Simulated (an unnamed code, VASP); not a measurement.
# Two plane-wave programs on Sc3W

```
Sc W
1.0
     5.84864    0.00000    0.00000
    -2.92432    5.06507    0.00000
     0.00000    0.00000    4.65752
Sc W
6 2
Direct
  0.16647 0.33294 0.25000
  0.66706 0.83353 0.25000
  0.16647 0.83353 0.25000
  0.83353 0.66706 0.75000
  0.33294 0.16647 0.75000
  0.83353 0.16647 0.75000
  0.33333 0.66667 0.75000
  0.66667 0.33333 0.25000
```

Change from the starting cell: species swapped into the TcIr3 type (P6_3/mmc, No. 194).

Alike in both runs: task relaxation of cell and atoms; functional PBE; k mesh 3 × 3 × 4; occupations gaussian, width 0.1 eV; no spin polarisation.

```csv
,VASP,unnamed code
version,VASP 6.6.1,unnamed code
potentials or method,"VASP PAW PBE potentials, release 64 (Sc_sv, W_sv), cutoff 600 eV","scalar-relativistic, plane waves, PAW"
valence electrons in the cell,94,94
```

The unnamed code gave:

- gap on the k mesh at the Fermi level, each at its own relaxed structure (eV): none
- relaxed volume (Å³/atom): 20.72
- relaxed cell length with the largest relative difference (Å): 4.947

Task: What did VASP give for the same quantities?

Result: gap on the k mesh at the Fermi level, each at its own relaxed structure (eV): none; relaxed volume (Å³/atom): 20.71; relaxed cell length with the largest relative difference (Å): 4.954.

A gap of «none» marks a metal or a gap that the smearing closes.

The k mesh is coarse, so the values compare programs but aren't converged. Neither program's run includes spin-orbit coupling. Noted on VASP's run: the volume moved by over 15 %.

How long it took:

|  | VASP | unnamed code |
| --- | --- | --- |
| wall time | not given | 46 s |
| run on | 1 core | 1 thread |
| processor | AMD EPYC 9R45 (Zen 5) | Arm Neoverse N1 |
| launch command | `mpirun -np 1 vasp_std > vasp.out` | `dft run input.yaml --threads 1 --pin off --max-ram 2560MiB --backend cpu --events-out ev --progress --plain --runs-dir out` |

Each time is that of a single run on a shared host, so it is rough. The unnamed code's time covers its whole relaxation, of 5 steps. The unnamed code was a development build.
